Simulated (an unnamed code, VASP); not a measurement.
# Two plane-wave programs on MgS

Contents of INCAR:

```
SYSTEM = MgS
PREC = Accurate
ENCUT = 600
EDIFF = 1E-6
ISMEAR = 0
SIGMA = 0.1
LREAL = .False.
LASPH = .True.
NELM = 80
ALGO = Normal
ISIF = 3
LWAVE = .False.
LCHARG = .False.
GGA = PE
IBRION = 2
NSW = 80
EDIFFG = -0.025
```

KPOINTS

```
Automatic mesh
0
Gamma
  4 2 2
  0 0 0
```

Contents of POSCAR:

```
MgS
1.0
   -0.0032495617     -0.0740587919      4.0527967447
    6.9291369947     -0.0779475815     -0.0054777596
   -0.0779475815      6.8445954028     -0.1248402979
Mg S
4 4
Direct
    0.9908173020      0.6750414954      0.6715022874
    0.5144108189      0.8320226999      0.1737876950
    0.0151432242      0.3335178205      0.3306022568
    0.4910347560      0.1640751508      0.8268537948
    0.5069482042      0.8240110638      0.8187654561
   -0.0004357541      0.6831889885      0.3085681078
    0.4778911773      0.1844129142      0.1784559363
    0.0041902715      0.3037298669      0.6914644659
```

Input for the unnamed code:

```yaml
crystal:
  lattice:
    - [-0.0032495617, -0.0740587919, 4.0527967447]
    - [6.9291369947, -0.0779475815, -0.0054777596]
    - [-0.0779475815, 6.8445954028, -0.1248402979]
  atoms:
    - { symbol: Mg, position: [0.990817302, 0.6750414954, 0.6715022874] }
    - { symbol: Mg, position: [0.5144108189, 0.8320226999, 0.173787695] }
    - { symbol: Mg, position: [0.0151432242, 0.3335178205, 0.3306022568] }
    - { symbol: Mg, position: [0.491034756, 0.1640751508, 0.8268537948] }
    - { symbol: S, position: [0.5069482042, 0.8240110638, 0.8187654561] }
    - { symbol: S, position: [-0.0004357541, 0.6831889885, 0.3085681078] }
    - { symbol: S, position: [0.4778911773, 0.1844129142, 0.1784559363] }
    - { symbol: S, position: [0.0041902715, 0.3037298669, 0.6914644659] }
basis:
  ecutwfc: 420
kpoints:
  mp_grid: { grid: [4, 2, 2] }
hamiltonian:
  xc: pbe
scf:
  occupations: { method: gaussian, width: 0.1 }
  lower_state_search: "off"
output:
  forces: true
  stress: true
  eigenvalues: true
relax:
  adjacent_minimum: "off"
  f_tol: 0.025
  max_steps: 60
  cell: { stress_tol: 0.25 }
```

Change from the starting cell: cell x1, atoms moved at random (sigma 0.05 Å) and cell strained at random (1.5 %), then relaxed without symmetry.

Alike in both runs: task relaxation of cell and atoms; functional PBE; k mesh 4 × 2 × 2; occupations gaussian, width 0.1 eV; no spin polarisation.

|  | VASP | unnamed code |
| --- | --- | --- |
| version | VASP 6.6.1 | unnamed code |
| potentials or method | VASP PAW PBE potentials, release 64 (Mg, S) | scalar-relativistic, plane waves, PAW |
| plane-wave cutoff (eV) | 600 | 420 |
| valence electrons in the cell | 32 | 64 |

|  | VASP | unnamed code | unnamed code less VASP |
| --- | --- | --- | --- |
| gap on the k mesh at the Fermi level, each at its own relaxed structure (eV) | 3.36 | 3.35 | -0.002 |
| relaxed volume (Å³/atom) | 24.07 | 24.13 | +0.060 |
| relaxed length of the cell vector where the two differ most in proportion (Å) | 6.860 | 6.873 | +0.0124 |

VASP's potentials hold 32 valence electrons a cell and the unnamed code's 64, so a difference there can come from the potentials and not from the codes.

The k mesh is coarse, so the values compare programs but aren't converged.

Cost of the runs:

- unnamed code: 15 s of wall time on 1 thread of an AMD EPYC 9R14 (Zen 4), started by `dft run input.yaml --threads 1 --pin off --max-ram 2560MiB --backend cpu --events-out ev --progress --plain --runs-dir out`.

Each run was timed once on a host shared with other jobs, which can slow it. The unnamed code's time covers its whole relaxation, of 4 steps. The unnamed code was a development build. These times show the scale of the cost.
